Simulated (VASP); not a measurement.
# WS2 (R3m) in VASP: a series of runs

Runs on WS2. Level: PBEsol+D3(BJ). Tasks: single point.

Everything below comes from runs of VASP 6.6.1. Logs are shortened: lines on timing, memory, paths and dates and some standing lists are left out, and cuts for length are marked.

**1. The cell of the first run**

The structure is trigonal, space group R3m (No. 160). The conventional cell has a = 3.316 Å, b = 3.316 Å, c = 17.565 Å, α = 90.00°, β = 90.00°, γ = 120.00°. Within 3.2 Å of W (site symmetry 3m) lie 6 S at 2.41 to 2.44 Å. S (site symmetry 3m) has 3 W at 2.41 Å and 1 S at 2.97 Å within 3.2 Å. S (site symmetry 3m) has 3 W at 2.44 Å and 1 S at 2.97 Å within 3.2 Å.

**2. Single point, PBEsol+D3(BJ) (strain +0.050 along x and y, -0.050 along z)**

Contents of INCAR:

```
  ALGO = Normal
  EDIFF = 1E-6
  ENCUT = 520
  GGA = PS
  ISIF = 2
  ISMEAR = 0
  IVDW = 12
  LASPH = True
  LCHARG = False
  LREAL = False
  LWAVE = False
  NBANDS = 20
  NELM = 60
  PREC = Accurate
  SIGMA = 0.05
```

Contents of KPOINTS:

```
k-points
0
Gamma
  12 12 12
```

Contents of POSCAR:

```
WS2
1.0
    1.6579504035      0.9572181118      5.8551635000
   -1.6579504035      0.9572181118      5.8551635000
    0.0000000000     -1.9144362235      5.8551635000
W S
1 2
Direct
    0.0000000000      0.0000000000      0.0000000000
    0.7503000000      0.7503000000      0.7503000000
    0.5810000000      0.5810000000      0.5810000000
```

Potentials or basis: VASP PAW PBE potentials, release 64 (W_sv, S).

Command:

```
> cat potpaw_PBE.64/W_sv/POTCAR potpaw_PBE.64/S/POTCAR > POTCAR
> mpirun -np 1 vasp_std > vasp.out
```

OUTCAR:

```text
EDIFF = 1E-6
   ENCUT = 520
   GGA = PS
   ISIF = 2
   ISMEAR = 0
   IVDW = 12
   LASPH = True
   LREAL = False
   NELM = 60
   PREC = Accurate
 IVDW          = 12

 ion  position               nearest neighbor table
   1  0.000  0.000  0.000-   2 2.41   2 2.41   2 2.41   3 2.44   3 2.44   3 2.44
   2  0.750  0.750  0.750-   1 2.41   1 2.41   1 2.41
   3  0.581  0.581  0.581-   1 2.44   1 2.44   1 2.44

  LATTYP: Found a trigonal (rhomboedric) cell.
 ALAT       =     6.1601952620
 COS(alpha) =     0.8551281158

  Lattice vectors:

 A1 = (   1.6579504035,   0.9572181118,   5.8551635000)
 A2 = (  -1.6579504035,   0.9572181118,   5.8551635000)
 A3 = (   0.0000000000,  -1.9144362235,   5.8551635000)

Analysis of symmetry for initial positions (statically):
=====================================================================
 Subroutine PRICEL returns:
 Original cell was already a primitive cell.

 Routine SETGRP: Setting up the symmetry group for a
 trigonal (rhombohedral) supercell.

 Subroutine GETGRP returns: Found  6 space group operations
 (whereof  6 operations were pure point group operations)
 out of a pool of 12 trial point group operations.

The static configuration has the point symmetry C_3v.

Analysis of symmetry for dynamics (positions and initial velocities):
=====================================================================
 Subroutine PRICEL returns:
 Original cell was already a primitive cell.

 Routine SETGRP: Setting up the symmetry group for a
 trigonal (rhombohedral) supercell.

 Subroutine GETGRP returns: Found  6 space group operations
 (whereof  6 operations were pure point group operations)
 out of a pool of 12 trial point group operations.

The dynamic configuration has the point symmetry C_3v.

 Subroutine INISYM returns: Found  6 space group operations
 (whereof  6 operations are pure point group operations),
 and found     1 'primitive' translations

----------------------------------------------------------------------------------------

                                     Primitive cell

  volume of cell :      55.7536

  direct lattice vectors                    reciprocal lattice vectors
     1.657950403  0.957218112  5.855163500     0.301577176  0.174115664  0.056929808
    -1.657950403  0.957218112  5.855163500    -0.301577176  0.174115664  0.056929808
     0.000000000 -1.914436224  5.855163500     0.000000000 -0.348231327  0.056929808

  length of vectors
     6.160195262  6.160195262  6.160195262     0.352854163  0.352854163  0.352854163

  position of ions in fractional coordinates (direct lattice)
     0.000000000  0.000000000  0.000000000
     0.750300000  0.750300000  0.750300000
     0.581000000  0.581000000  0.581000000

  ion indices of the primitive-cell ions
   primitive index   ion index
                 1           1
                 2           2
                 3           3

----------------------------------------------------------------------------------------

 KPOINTS: k-points

Automatic generation of k-mesh.
 Grid dimensions read from file:
 generate k-points for:   12   12   12

 Generating k-lattice:

  Cartesian coordinates                     Fractional coordinates (reciprocal lattice)
     0.025131431  0.014509639  0.004744151     0.083333333 -0.000000000 -0.000000000
    -0.025131431  0.014509639  0.004744151    -0.000000000  0.083333333 -0.000000000
     0.000000000 -0.029019277  0.004744151    -0.000000000 -0.000000000  0.083333333

  Length of vectors
     0.029404514  0.029404514  0.029404514

  Shift w.r.t. Gamma in fractional coordinates (k-lattice)
     0.000000000  0.000000000  0.000000000

 Subroutine IBZKPT returns following result:
 ===========================================

 Found    189 irreducible k-points:

 Following reciprocal coordinates:
            Coordinates               Weight
  0.000000  0.000000  0.000000      1.000000
  0.083333 -0.000000 -0.000000      6.000000
  0.166667 -0.000000  0.000000      6.000000
  0.250000 -0.000000  0.000000      6.000000
  0.333333 -0.000000  0.000000      6.000000
  0.416667 -0.000000 -0.000000      6.000000
[... 16 lines left out ...]
  0.500000  0.166667  0.000000     12.000000
 -0.416667  0.166667  0.000000     12.000000
 [... further k-points ...]
   k-points           NKPTS =    189   k-points in BZ     NKDIM =    189   number of bands    NBANDS=     20
   number of dos      NEDOS =    301   number of ions     NIONS =      3
   total plane-waves  NPLWV = 110592
   dimension x,y,z NGX =    48 NGY =   48 NGZ =   48
   dimension x,y,z NGXF=    96 NGYF=   96 NGZF=   96
   ions per type =               1   2
   NGX,Y,Z   is equivalent  to a cutoff of  12.95, 12.95, 12.95 a.u.
   NGXF,Y,Z  is equivalent  to a cutoff of  25.91, 25.91, 25.91 a.u.
 SYSTEM =  unknown system
   PREC   = accura    normal or accurate (medium, high low for compatibility)
   ISTART =      0    job   : 0-new  1-cont  2-samecut
   ICHARG =      2    charge: 1-file 2-atom 10-const
   ISPIN  =      1    spin polarized calculation?
   LNONCOLLINEAR =      F non collinear calculations
   LSORBIT =      F    spin-orbit coupling
   LASPH  =      T    aspherical Exc in radial PAW
   ENCUT  =  520.0 eV  38.22 Ry    6.18 a.u.  11.45 11.45 11.45*2*pi/ulx,y,z
   NELM   =     60;   NELMIN=  2; NELMDL= -5     # of ELM steps
   EDIFF  = 0.1E-05   stopping-criterion for ELM
   LREAL  =      F    real-space projection
   EDIFFG = 0.1E-04   stopping-criterion for IOM
   NSW    =      0    number of steps for IOM
   IBRION =     -1    ionic relax: 0-MD 1-quasi-New 2-CG
   NFREE  =      0    steps in history (QN), initial steepest desc. (CG)
   ISIF   =      2    stress and relaxation
   ISYM   =      2    0-nonsym 1-usesym 2-fastsym
   POTIM  = 0.5000    time-step for ionic-motion
   TEBEG  =    0.0;   TEEND  =   0.0 temperature during run
   PSTRESS=    0.0 pullay stress
   NELECT =      26.0000    total number of electrons
   NUPDOWN=      -1.0000    fix difference up-down
   EMIN   =  10.00;   EMAX   =-10.00  energy-range for DOS
   EFERMI =   0.00;   METHOD = LEGACY
   ISMEAR =     0;   SIGMA  =   0.05  broadening in eV -4-tet -1-fermi 0-gaus
   EFERMI_NEDOS =   21; number of points for ismear=-14 and -15
   IALGO  =     38    algorithm
   IMIX   =      4    mixing-type and parameters
     AMIX     =   0.40;   BMIX     =  1.00
     AMIX_MAG =   1.60;   BMIX_MAG =  1.00
  volume/ion in A,a.u.               =      18.58       125.41
  Fermi-wavevector in a.u.,A,eV,Ry     =   1.269526  2.399057 21.928470  1.611697
  Thomas-Fermi vector in A             =   2.402563
   LORBIT       =      0    0 simple, 1 ext, 2 COOP (PROOUT), +10 PAW based schemes
   GGA     = PS    functional components
   LHFCALC =     F    Hartree Fock is set to
   AEXX    =    0.0000 exact exchange contribution
   IVDW    =    12    specifies the selected vdW correction
   LEPSILON=     F    determine dielectric tensor
   LRPA    =     F    only Hartree local field effects (RPA)
 non-spin polarized calculation
 Gauss-broadening in eV      SIGMA  =   0.05
  energy-cutoff  :      520.00
  volume of cell :       55.75
 maximum number of plane-waves:      1528
 NGX is ok and might be reduce to    48
   NGX = 23   NGY = 23   NGZ = 23

 number of electron      26.0000001 magnetization

 Free energy of the ion-electron system (eV)
  ---------------------------------------------------
  ext. energy  EPLUGINS =         0.00000000
  ---------------------------------------------------
  free energy    TOTEN  =       -24.99743811 eV

  energy without entropy =      -24.99720246  energy(sigma->0) =      -24.99732028

 E-fermi :   7.2907     XC(G=0): -10.9103

 val. band max:        7.2524598208   @ k =   0.3333   0.3333   0.3333
 cond. band min:       7.3098014173   @ k =   0.4167   0.4167   0.4167
 fundamental gap:      0.0573415965
 Fermi energy:         7.2906616571

 k-point     1 :       0.0000    0.0000    0.0000
  band No.  band energies     occupation
      1     -67.8734      2.00000
      2     -32.0394      2.00000
      3     -32.0205      2.00000
      4     -32.0205      2.00000
      5      -8.5111      2.00000
      6      -6.2383      2.00000
[... 12 lines left out ...]
     19      13.9257      0.00000
     20      15.6268      0.00000

 k-point     2 :       0.0833   -0.0000   -0.0000
  band No.  band energies     occupation
      1     -67.8728      2.00000
      2     -32.0368      2.00000
      3     -32.0356      2.00000
      4     -32.0240      2.00000
      5      -8.4097      2.00000
      6      -6.2222      2.00000
[... 12 lines left out ...]
     19      14.3587      0.00000
     20      15.6074      0.00000

 k-point     3 :       0.1667   -0.0000    0.0000
  band No.  band energies     occupation
      1     -67.8711      2.00000
      2     -32.0771      2.00000
      3     -32.0338      2.00000
      4     -32.0293      2.00000
      5      -8.1212      2.00000
      6      -6.1757      2.00000
[... 12 lines left out ...]
     19      14.8670      0.00000
     20      15.5124      0.00000

 k-point     4 :       0.2500   -0.0000    0.0000
  band No.  band energies     occupation
      1     -67.8688      2.00000
      2     -32.1330      2.00000
      3     -32.0470      2.00000
      4     -32.0193      2.00000
      5      -7.6946      2.00000
      6      -6.1065      2.00000
[... 429 lines left out ...]
 k-point    23 :       0.5000    0.1667    0.0000
  band No.  band energies     occupation
      1     -67.8641      2.00000
      2     -32.2156      2.00000
      3     -32.1017      2.00000
      4     -31.9992      2.00000
      5      -6.6555      2.00000
      6      -5.9663      2.00000
[... 12 lines left out ...]
     19      14.7009      0.00000
     20      14.9796      0.00000

 k-point    24 :      -0.4167    0.1667    0.0000
  band No.  band energies     occupation
      1     -67.8636      2.00000
      2     -32.2254      2.00000
      3     -32.1078      2.00000
      4     -31.9968      2.00000
      5      -6.5324      2.00000
      6      -5.9229      2.00000
[... 12 lines left out ...]
     19      14.7215      0.00000
     20      15.0693      0.00000

 [... further k-points ...]

------------------------ aborting loop because EDIFF is reached ----------------------------------------

 Edisp (eV)   -1.10361

 E8    (eV) :    -0.7158

  FORCE on cell =-STRESS in cart. coord.  units (eV):
  Direction    XX          YY          ZZ          XY          YZ          ZX
  --------------------------------------------------------------------------------------
  -------------------------------------------------------------------------------------
  Total      -5.29762    -5.29762     0.44037     0.00000     0.00000     0.00000
  in kB    -152.23658  -152.23658    12.65492     0.00000     0.00000     0.00000
  external pressure =      -97.27 kB  Pullay stress =        0.00 kB

 VOLUME and BASIS-vectors are now :
 -----------------------------------------------------------------------------
  energy-cutoff  :      520.00
  volume of cell :       55.75
      direct lattice vectors                 reciprocal lattice vectors
     1.657950403  0.957218112  5.855163500     0.301577176  0.174115664  0.056929808
    -1.657950403  0.957218112  5.855163500    -0.301577176  0.174115664  0.056929808
     0.000000000 -1.914436224  5.855163500     0.000000000 -0.348231327  0.056929808

 POSITION                                       TOTAL-FORCE (eV/Angst)
 -----------------------------------------------------------------------------------
      0.00000      0.00000      0.00000         0.000000     -0.000000     -0.523805
      0.00000      0.00000     13.17939         0.000000      0.000000      0.683029
      0.00000      0.00000     10.20555         0.000000     -0.000000     -0.159223
 -----------------------------------------------------------------------------------
    total drift:                                0.000000      0.000000     -0.000043

  FREE ENERGIE OF THE ION-ELECTRON SYSTEM (eV)
  ---------------------------------------------------
  free  energy   TOTEN  =       -26.1010518686 eV

  energy  without entropy=      -26.1008162209  energy(sigma->0) =      -26.10093404
```

It took 8.9 min on 1 thread of Intel Xeon Platinum 8259CL at 2.50GHz (Skylake/Cascade Lake), shared host; peak memory 0.44 GiB.

Results:

```yaml
Free_energy: -26.1011 eV
Pressure: -9.7 GPa
Largest_force: 0.683 eV/Å
Dispersion_energy_per_atom: -0.368 eV
```

Forces on the atoms (eV/Å):
```
W    0.000  0.000 -0.524
S    0.000  0.000  0.683
S    0.000  0.000 -0.159
```

Stress tensor (GPa, compression positive):
```
-15.22   0.00   0.00
  0.00 -15.22   0.00
  0.00   0.00   1.27
```

Levels at points of the mesh, in eV from the Fermi level:
```csv
k point,band 10,band 11,band 12,band 13,band 14,band 15,band 16,band 17
"(0.00, 0.00, 0.00)",-3.15,-3.15,-1.15,-0.86,1.42,1.42,2.05,2.05
"(0.50, 0.00, 0.00)",-4.76,-2.70,-2.45,-1.92,1.23,1.56,2.97,3.27
"(0.50, 0.50, 0.00)",-4.63,-3.10,-2.96,-1.87,1.15,1.57,2.59,3.90
"(0.50, 0.50, 0.50)",-3.71,-3.10,-3.10,0.04,1.59,1.59,1.81,1.81
```

Caveat: the cell differs from its parent crystal (strain +0.050 along x and y, -0.050 along z); the PAW data sets were made with another functional, which shifts forces and pressure a little; spin-orbit coupling is left out, which moves the levels of the heavy elements; pairwise dispersion overbinds metals, which lowers pressure and volume.

**3. Single point, PBEsol+D3(BJ) (strain -0.050 along x and y, -0.050 along z)**

Contents of INCAR:

```
PREC     = Accurate       # precision mode
ENCUT    = 520            # plane-wave cutoff, eV
EDIFF    = 1E-6           # SCF threshold, eV
ISMEAR   = 0              # smearing method
SIGMA    = 0.05           # smearing width, eV
LREAL    = False          # projectors in reciprocal space
LASPH    = True           # aspherical terms in the spheres
NELM     = 80             # most SCF steps
ALGO     = Normal         # electronic algorithm
ISIF     = 2              # what is computed and relaxed
LWAVE    = False          # write WAVECAR
LCHARG   = True           # write CHGCAR
GGA      = PS             # functional
IVDW     = 12             # dispersion correction
LELF     = True           # ELF
LVHAR    = True         
NBANDS   = 20             # bands
```

Contents of KPOINTS:

```
Automatic mesh
0
Gamma
  12 12 12
```

Contents of POSCAR:

```
WS2
1.0
    1.5000503651      0.8660544821      5.8551635000
   -1.5000503651      0.8660544821      5.8551635000
    0.0000000000     -1.7321089641      5.8551635000
W S
1 2
Direct
    0.0000000000      0.0000000000      0.0000000000
    0.7503000000      0.7503000000      0.7503000000
    0.5810000000      0.5810000000      0.5810000000
```

Potentials or basis: VASP PAW PBE potentials, release 64 (W_sv, S).

Command:

```
> cat potpaw_PBE.64/W_sv/POTCAR potpaw_PBE.64/S/POTCAR > POTCAR
> mpirun -np 1 vasp_std > vasp.out
```

Run time: 7.9 min. Hardware: 1 thread of Intel Xeon Platinum 8259CL at 2.50GHz (Skylake/Cascade Lake), shared host; peak memory 0.42 GiB.

It converged, with:

| Item | Value |
| --- | --- |
| Free energy | -25.8904 eV |
| Pressure | 30.6 GPa |
| Largest force | 3.793 eV/Å |
| Band gap on the k mesh | 0.80 eV, indirect (least direct gap 2.29 eV) |
| Dispersion energy per atom | -0.450 eV |

Forces on the atoms (eV/Å):
```
W    0.000  0.000 -0.848
S    0.000  0.000  3.793
S    0.000  0.000 -2.944
```

Stress tensor (GPa, compression positive):
```
29.35  0.00  0.00
 0.00 29.35  0.00
 0.00  0.00 33.24
```

Levels at points of the mesh, in eV from the valence-band top:
```csv
k point,band 9,band 10,band 11,band 12,band 13,band 14,band 15,band 16,band 17,band 18
"(0.00, 0.00, 0.00)",-4.38,-2.79,-2.79,-2.00,-1.65,2.33,2.33,3.00,3.00,5.15
"(0.50, 0.00, 0.00)",-6.33,-5.03,-2.95,-2.24,-2.01,2.65,2.77,3.75,4.36,4.59
"(0.50, 0.50, 0.00)",-6.00,-4.93,-3.79,-2.27,-1.93,2.59,2.89,3.44,5.14,5.15
"(0.50, 0.50, 0.50)",-4.40,-4.40,-2.76,-2.76,0.00,2.49,2.49,2.77,2.77,5.12
```

Caveat: the cell differs from its parent crystal (strain -0.050 along x and y, -0.050 along z); the PAW data sets were made with another functional, which shifts forces and pressure a little; spin-orbit coupling is left out, which moves the levels of the heavy elements.

**4. Single point, PBEsol+D3(BJ) (strain -0.050 along x and y, +0.000 along z)**

Contents of INCAR:

```
SYSTEM = WS2
PREC     = Accurate       ! precision mode
ENCUT    = 520            ! plane-wave cutoff, eV
EDIFF    = 1E-6           ! SCF threshold, eV
ISMEAR   = 0              ! smearing method
SIGMA    = 0.05           ! smearing width, eV
LREAL    = .False.        ! projectors in reciprocal space
LASPH    = .True.         ! aspherical terms in the spheres
NELM     = 100            ! most SCF steps
ALGO     = Normal         ! electronic algorithm
ISIF     = 2              ! what is computed and relaxed
LWAVE    = .False.        ! write WAVECAR
LCHARG   = .False.        ! write CHGCAR
GGA      = PS             ! functional
IVDW     = 12             ! dispersion correction
NBANDS   = 20             ! bands
```

Contents of KPOINTS:

```
regular mesh
0
Gamma
  12 12 12
  0 0 0
```

Contents of POSCAR:

```
WS2
1.0
    1.5000503651      0.8660544821      6.1633300000
   -1.5000503651      0.8660544821      6.1633300000
    0.0000000000     -1.7321089641      6.1633300000
W S
1 2
Direct
    0.0000000000      0.0000000000      0.0000000000
    0.7503000000      0.7503000000      0.7503000000
    0.5810000000      0.5810000000      0.5810000000
```

Command:

```
> cat potpaw_PBE.64/W_sv/POTCAR potpaw_PBE.64/S/POTCAR > POTCAR
> mpirun -np 1 vasp_std > vasp.out
```

It took 6.8 min on 1 thread of Intel Xeon Platinum 8259CL at 2.50GHz (Skylake/Cascade Lake), shared host; peak memory 0.43 GiB.

The run converged. Its results:

```yaml
Free_energy: -26.2140 eV
Pressure: 16.0 GPa
Largest_force: 1.710 eV/Å
Band_gap_on_the_k_mesh: 1.10 eV, indirect (least direct gap 2.51 eV)
Dispersion_energy_per_atom: -0.427 eV
```

Forces in eV/Å, atoms in the order of the input:
```
W    0.000  0.000 -0.762
S    0.000  0.000  1.710
S    0.000  0.000 -0.948
```

Stress tensor (GPa, compression positive):
```
18.77  0.00  0.00
 0.00 18.77  0.00
 0.00  0.00 10.52
```

Levels at points of the mesh, in eV from the valence-band top:
```tsv
k point	band 9	band 10	band 11	band 12	band 13	band 14	band 15	band 16	band 17	band 18
(0.00, 0.00, 0.00)	-3.24	-1.77	-1.76	-1.76	-1.53	2.95	2.95	3.30	3.30	5.91
(0.50, 0.00, 0.00)	-5.53	-3.99	-2.64	-1.65	-1.21	3.07	3.37	4.15	4.65	5.35
(0.50, 0.50, 0.00)	-5.23	-3.92	-3.31	-1.40	-1.36	3.26	3.33	3.87	5.20	5.77
(0.50, 0.50, 0.50)	-3.25	-3.25	-1.74	-1.74	0.00	3.06	3.06	3.15	3.15	5.96
```

Caveat: the cell differs from its parent crystal (strain -0.050 along x and y, +0.000 along z); the PAW data sets were made with another functional, which shifts forces and pressure a little; spin-orbit coupling is left out, which moves the levels of the heavy elements. A k mesh can miss the band edges.

(Part 1 of 2 ends here.)
